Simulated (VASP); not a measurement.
# Ge (Fd-3m) in VASP: a series of runs

Aim: see how the results for Ge move with the level of theory and the settings. Levels: PBE, r2SCAN. Tasks: single point.

Program: VASP 6.6.1. These are calculated values, not measurements. Logs are shortened: lines on timing, memory, paths and dates and some standing lists are left out, and cuts for length are marked.

**1. The cell of the first run**

Symmetry: Fd-3m, No. 227, cubic system. Conventional cell: a = 5.673 Å, b = 5.673 Å, c = 5.673 Å, α = 90.00°, β = 90.00°, γ = 90.00°. Ge (site symmetry -43m) has 4 Ge at 2.46 Å within 3.2 Å.

**2. Single point, PBE**

Input file INCAR:

```
SYSTEM = Ge
ALGO = Normal
EDIFF = 1E-6
ENCUT = 500
GGA = PE
GGA_COMPAT = .FALSE.
ISIF = 2
ISMEAR = 0
LASPH = .TRUE.
LCHARG = .FALSE.
LREAL = .FALSE.
LWAVE = .FALSE.
NBANDS = 21
NELM = 120
PREC = Accurate
SIGMA = 0.02
```

Input file KPOINTS:

```
k-points
0
G
  8 8 8
  0 0 0
```

Input file POSCAR:

```
Ge
1.0
    0.0000000000      2.8367000000      2.8367000000
    2.8367000000      0.0000000000      2.8367000000
    2.8367000000      2.8367000000      0.0000000000
Ge
2
Direct
    0.0000000000      0.0000000000      0.0000000000
    0.2500000000      0.2500000000      0.2500000000
```

Potentials or basis: VASP PAW PBE potentials, release 64 (Ge_d).

The run is started by

```console
cat potpaw_PBE.64/Ge_d/POTCAR > POTCAR
mpirun -np 1 vasp_std > vasp.out
```

OUTCAR:

```text
SYSTEM = Ge
   EDIFF = 1E-6
   ENCUT = 500
   GGA = PE
   ISIF = 2
   ISMEAR = 0
   LASPH = .TRUE.
   LREAL = .FALSE.
   NELM = 120
   PREC = Accurate

 ion  position               nearest neighbor table
   1  0.000  0.000  0.000-   2 2.46   2 2.46   2 2.46   2 2.46
   2  0.250  0.250  0.250-   1 2.46   1 2.46   1 2.46   1 2.46

  LATTYP: Found a face centered cubic cell.
 ALAT       =     5.6734000000

  Lattice vectors:

 A1 = (   0.0000000000,   2.8367000000,   2.8367000000)
 A2 = (   2.8367000000,   0.0000000000,   2.8367000000)
 A3 = (   2.8367000000,   2.8367000000,   0.0000000000)

Analysis of symmetry for initial positions (statically):
=====================================================================
 Subroutine PRICEL returns:
 Original cell was already a primitive cell.

 Routine SETGRP: Setting up the symmetry group for a
 face centered cubic supercell.

 Subroutine GETGRP returns: Found 48 space group operations
 (whereof 24 operations were pure point group operations)
 out of a pool of 48 trial point group operations.

The static configuration has the point symmetry T_d .
 The point group associated with its full space group is O_h .

Analysis of symmetry for dynamics (positions and initial velocities):
=====================================================================
 Subroutine PRICEL returns:
 Original cell was already a primitive cell.

 Routine SETGRP: Setting up the symmetry group for a
 face centered cubic supercell.

 Subroutine GETGRP returns: Found 48 space group operations
 (whereof 24 operations were pure point group operations)
 out of a pool of 48 trial point group operations.

The dynamic configuration has the point symmetry T_d .
 The point group associated with its full space group is O_h .

 Subroutine INISYM returns: Found 48 space group operations
 (whereof 24 operations are pure point group operations),
 and found     1 'primitive' translations

----------------------------------------------------------------------------------------

                                     Primitive cell

  volume of cell :      45.6531

  direct lattice vectors                    reciprocal lattice vectors
     0.000000000  2.836700000  2.836700000    -0.176261149  0.176261149  0.176261149
     2.836700000  0.000000000  2.836700000     0.176261149 -0.176261149  0.176261149
     2.836700000  2.836700000  0.000000000     0.176261149  0.176261149 -0.176261149

  length of vectors
     4.011699612  4.011699612  4.011699612     0.305293265  0.305293265  0.305293265

  position of ions in fractional coordinates (direct lattice)
     0.000000000  0.000000000  0.000000000
     0.250000000  0.250000000  0.250000000

  ion indices of the primitive-cell ions
   primitive index   ion index
                 1           1
                 2           2

----------------------------------------------------------------------------------------

 KPOINTS: k-points

Automatic generation of k-mesh.
 Grid dimensions read from file:
 generate k-points for:    8    8    8

 Generating k-lattice:

  Cartesian coordinates                     Fractional coordinates (reciprocal lattice)
    -0.022032644  0.022032644  0.022032644     0.125000000  0.000000000  0.000000000
     0.022032644 -0.022032644  0.022032644     0.000000000  0.125000000  0.000000000
     0.022032644  0.022032644 -0.022032644     0.000000000  0.000000000  0.125000000

  Length of vectors
     0.038161658  0.038161658  0.038161658

  Shift w.r.t. Gamma in fractional coordinates (k-lattice)
     0.000000000  0.000000000  0.000000000

 Subroutine IBZKPT returns following result:
 ===========================================

 Found     29 irreducible k-points:

 Following reciprocal coordinates:
            Coordinates               Weight
  0.000000  0.000000  0.000000      1.000000
  0.125000  0.000000  0.000000      8.000000
  0.250000  0.000000  0.000000      8.000000
  0.375000  0.000000  0.000000      8.000000
  0.500000  0.000000  0.000000      4.000000
  0.125000  0.125000  0.000000      6.000000
[... 16 lines left out ...]
  0.500000  0.250000  0.125000     48.000000
 -0.375000  0.250000  0.125000     24.000000
 [... further k-points ...]
   k-points           NKPTS =     29   k-points in BZ     NKDIM =     29   number of bands    NBANDS=     21
   number of dos      NEDOS =    301   number of ions     NIONS =      2
   total plane-waves  NPLWV =  27000
   dimension x,y,z NGX =    30 NGY =   30 NGZ =   30
   dimension x,y,z NGXF=    60 NGYF=   60 NGZF=   60
   ions per type =               2
   NGX,Y,Z   is equivalent  to a cutoff of  12.43, 12.43, 12.43 a.u.
   NGXF,Y,Z  is equivalent  to a cutoff of  24.86, 24.86, 24.86 a.u.
 SYSTEM =  Ge
   PREC   = accura    normal or accurate (medium, high low for compatibility)
   ISTART =      0    job   : 0-new  1-cont  2-samecut
   ICHARG =      2    charge: 1-file 2-atom 10-const
   ISPIN  =      1    spin polarized calculation?
   LNONCOLLINEAR =      F non collinear calculations
   LSORBIT =      F    spin-orbit coupling
   LASPH  =      T    aspherical Exc in radial PAW
   ENCUT  =  500.0 eV  36.75 Ry    6.06 a.u.   7.31  7.31  7.31*2*pi/ulx,y,z
   NELM   =    120;   NELMIN=  2; NELMDL= -5     # of ELM steps
   EDIFF  = 0.1E-05   stopping-criterion for ELM
   LREAL  =      F    real-space projection
   EDIFFG = 0.1E-04   stopping-criterion for IOM
   NSW    =      0    number of steps for IOM
   IBRION =     -1    ionic relax: 0-MD 1-quasi-New 2-CG
   NFREE  =      0    steps in history (QN), initial steepest desc. (CG)
   ISIF   =      2    stress and relaxation
   ISYM   =      2    0-nonsym 1-usesym 2-fastsym
   POTIM  = 0.5000    time-step for ionic-motion
   TEBEG  =    0.0;   TEEND  =   0.0 temperature during run
   PSTRESS=    0.0 pullay stress
   NELECT =      28.0000    total number of electrons
   NUPDOWN=      -1.0000    fix difference up-down
   EMIN   =  10.00;   EMAX   =-10.00  energy-range for DOS
   EFERMI =   0.00;   METHOD = LEGACY
   ISMEAR =     0;   SIGMA  =   0.02  broadening in eV -4-tet -1-fermi 0-gaus
   EFERMI_NEDOS =   21; number of points for ismear=-14 and -15
   IALGO  =     38    algorithm
   IMIX   =      4    mixing-type and parameters
     AMIX     =   0.40;   BMIX     =  1.00
     AMIX_MAG =   1.60;   BMIX_MAG =  1.00
  volume/ion in A,a.u.               =      22.83       154.04
  Fermi-wavevector in a.u.,A,eV,Ry     =   1.390926  2.628469 26.322862  1.934676
  Thomas-Fermi vector in A             =   2.514814
   LORBIT       =      0    0 simple, 1 ext, 2 COOP (PROOUT), +10 PAW based schemes
   GGA     = PE    functional components
   LHFCALC =     F    Hartree Fock is set to
   AEXX    =    0.0000 exact exchange contribution
   IVDW    =     0    specifies the selected vdW correction
   LEPSILON=     F    determine dielectric tensor
   LRPA    =     F    only Hartree local field effects (RPA)
 non-spin polarized calculation
 Gauss-broadening in eV      SIGMA  =   0.02
  energy-cutoff  :      500.00
  volume of cell :       45.65
 maximum number of plane-waves:      1174
 NGX is ok and might be reduce to    30

 number of electron      28.0000015 magnetization

 Free energy of the ion-electron system (eV)
  ---------------------------------------------------
  ext. energy  EPLUGINS =         0.00000000
  ---------------------------------------------------
  free energy    TOTEN  =        -9.00622950 eV

  energy without entropy =       -9.00616916  energy(sigma->0) =       -9.00619933

 E-fermi :   4.9207     XC(G=0):  -9.8837

 val. band max:        4.9145699886   @ k =   0.0000   0.0000   0.0000
 cond. band min:       5.0738880102   @ k =   0.5000   0.0000   0.0000
 fundamental gap:      0.1593180216
 Fermi energy:         4.9206670935

 k-point     1 :       0.0000    0.0000    0.0000
  band No.  band energies     occupation
      1     -19.8880      2.00000
      2     -19.8880      2.00000
      3     -19.8880      2.00000
      4     -19.8524      2.00000
      5     -19.8524      2.00000
      6     -19.6463      2.00000
[... 13 lines left out ...]
     20      14.3741      0.00000
     21      14.3741      0.00000

 k-point     2 :       0.1250    0.0000    0.0000
  band No.  band energies     occupation
      1     -19.8959      2.00000
      2     -19.8959      2.00000
      3     -19.8855      2.00000
      4     -19.8414      2.00000
      5     -19.8414      2.00000
      6     -19.6582      2.00000
[... 13 lines left out ...]
     20      13.4837      0.00000
     21      13.4837      0.00000

 k-point     3 :       0.2500    0.0000    0.0000
  band No.  band energies     occupation
      1     -19.9058      2.00000
      2     -19.9058      2.00000
      3     -19.8795      2.00000
      4     -19.8246      2.00000
      5     -19.8246      2.00000
      6     -19.6716      2.00000
[... 13 lines left out ...]
     20      13.2343      0.00000
     21      13.2343      0.00000

 k-point     4 :       0.3750    0.0000    0.0000
  band No.  band energies     occupation
      1     -19.9107      2.00000
      2     -19.9107      2.00000
      3     -19.8733      2.00000
      4     -19.8143      2.00000
      5     -19.8143      2.00000
      6     -19.6787      2.00000
[... 13 lines left out ...]
     20      14.3978      0.00000
     21      14.3978      0.00000

 k-point     5 :       0.5000    0.0000    0.0000
  band No.  band energies     occupation
      1     -19.9120      2.00000
      2     -19.9120      2.00000
      3     -19.8707      2.00000
      4     -19.8115      2.00000
      5     -19.8115      2.00000
      6     -19.6803      2.00000
[... 13 lines left out ...]
     20      15.9046      0.00000
     21      16.0947      0.00000
[... 382 lines left out ...]
     20      16.4424      0.00000
     21      17.7102      0.00000

 k-point    22 :       0.3750    0.2500    0.1250
  band No.  band energies     occupation
      1     -19.9160      2.00000
      2     -19.9136      2.00000
      3     -19.8716      2.00000
      4     -19.8171      2.00000
      5     -19.7892      2.00000
      6     -19.7213      2.00000
[... 13 lines left out ...]
     20      15.0115      0.00000
     21      15.2723      0.00000

 k-point    23 :       0.5000    0.2500    0.1250
  band No.  band energies     occupation
      1     -19.9277      2.00000
      2     -19.9199      2.00000
      3     -19.8503      2.00000
      4     -19.8025      2.00000
      5     -19.7768      2.00000
      6     -19.7297      2.00000
[... 13 lines left out ...]
     20      14.5484      0.00000
     21      16.4035      0.00000

 k-point    24 :      -0.3750    0.2500    0.1250
  band No.  band energies     occupation
      1     -19.9328      2.00000
      2     -19.9213      2.00000
      3     -19.8406      2.00000
      4     -19.7917      2.00000
      5     -19.7783      2.00000
      6     -19.7248      2.00000
[... 13 lines left out ...]
     20      15.8522      0.00000
     21      16.3389      0.00000

 [... further k-points ...]

------------------------ aborting loop because EDIFF is reached ----------------------------------------

  FORCE on cell =-STRESS in cart. coord.  units (eV):
  Direction    XX          YY          ZZ          XY          YZ          ZX
  --------------------------------------------------------------------------------------
  -------------------------------------------------------------------------------------
  Total        0.8214364      0.8214364      0.8214364     -0.0000000      0.0000000     -0.0000000
  in kB       28.8279866     28.8279866     28.8279866     -0.0000000      0.0000000     -0.0000000
  external PRESSURE =      28.8279866 kB  Pullay stress =       0.0000000 kB

 VOLUME and BASIS-vectors are now :
 -----------------------------------------------------------------------------
  energy-cutoff  :      500.00
  volume of cell :       45.65
      direct lattice vectors                 reciprocal lattice vectors
     0.000000000  2.836700000  2.836700000    -0.176261149  0.176261149  0.176261149
     2.836700000  0.000000000  2.836700000     0.176261149 -0.176261149  0.176261149
     2.836700000  2.836700000  0.000000000     0.176261149  0.176261149 -0.176261149

 POSITION                                       TOTAL-FORCE (eV/Angst)
 -----------------------------------------------------------------------------------
      0.00000      0.00000      0.00000        -0.000000     -0.000000      0.000000
      1.41835      1.41835      1.41835         0.000000      0.000000     -0.000000
 -----------------------------------------------------------------------------------
    total drift:                                0.000000     -0.000000      0.000000

  FREE ENERGIE OF THE ION-ELECTRON SYSTEM (eV)
  ---------------------------------------------------
  free  energy   TOTEN  =        -9.0062295027 eV

  energy  without entropy=       -9.0061691591  energy(sigma->0) =       -9.00619933
```

Wall time 27 s (1 thread of Intel Xeon 8481C, shared host); peak memory 0.17 GiB.

What came out:

| Item | Value |
| --- | --- |
| Free energy | -9.0062 eV |
| Pressure | 2.9 GPa |
| Band gap on the k mesh | zero (filled and empty bands touch) |

Levels at points of the mesh, in eV from the Fermi level:
```
           k point  band 11  band 12  band 13  band 14  band 15  band 16  band 17  band 18
(0.00, 0.00, 0.00)   -12.72    -0.05    -0.01    -0.01    -0.01     2.54     2.54     2.54
(0.50, 0.00, 0.00)   -10.65    -7.56    -1.40    -1.40     0.15     3.74     3.74     7.12
(0.50, 0.50, 0.00)    -8.86    -8.86    -3.05    -3.05     0.76     0.76     9.44     9.44
```

Caveat: semilocal functionals underestimate gaps, and a narrow one can read as zero.

**3. Single point, r2SCAN**

POSCAR is that of step 2.

Input file INCAR.step1:

```
ALGO = Normal
EDIFF = 1E-5
ENCUT = 550
GGA = PE
GGA_COMPAT = F
ISMEAR = 0
LASPH = T
LCHARG = F
LREAL = F
LWAVE = T
NBANDS = 21
NELM = 120
PREC = Accurate
SIGMA = 0.02
```

Input file INCAR.step2:

```
ALGO = Normal
EDIFF = 1E-6
ENCUT = 550
GGA_COMPAT = F
ISIF = 2
ISMEAR = 0
ISTART = 1
LASPH = T
LCHARG = F
LMIXTAU = T
LREAL = F
LWAVE = F
METAGGA = R2SCAN
NBANDS = 21
NELM = 120
PREC = Accurate
SIGMA = 0.02
```

Input file KPOINTS:

```
k-points
0
Gamma
  8 8 8
```

Potentials or basis: VASP PAW PBE potentials, release 64 (Ge_d).

The run is started by

```console
cat potpaw_PBE.64/Ge_d/POTCAR > POTCAR
cp INCAR.step1 INCAR
mpirun -np 1 vasp_std > vasp.out
cp INCAR.step2 INCAR
mpirun -np 1 vasp_std > vasp.out
```

It took 82 s on 1 thread of Intel Xeon (Emerald Rapids), shared host; peak memory 0.19 GiB.

Results (log left out):

```yaml
Free_energy: -27.7366 eV
Pressure: 0.1 GPa
Band_gap_on_the_k_mesh: 0.33 eV
```

Levels at points of the mesh, in eV from the valence-band top:
```tsv
k point	band 11	band 12	band 13	band 14	band 15	band 16	band 17	band 18
(0.00, 0.00, 0.00)	-13.24	0.00	0.00	0.00	0.33	2.71	2.71	2.71
(0.50, 0.00, 0.00)	-11.07	-7.83	-1.47	-1.47	0.42	3.99	3.99	7.65
(0.50, 0.50, 0.00)	-9.18	-9.18	-3.20	-3.20	0.98	0.98	10.03	10.03
```

Caveat: the PAW data sets were made with another functional, which shifts forces and pressure a little. A k mesh can miss the band edges.

The gap in the log of VASP goes by the Fermi energy; the results here count the filled bands.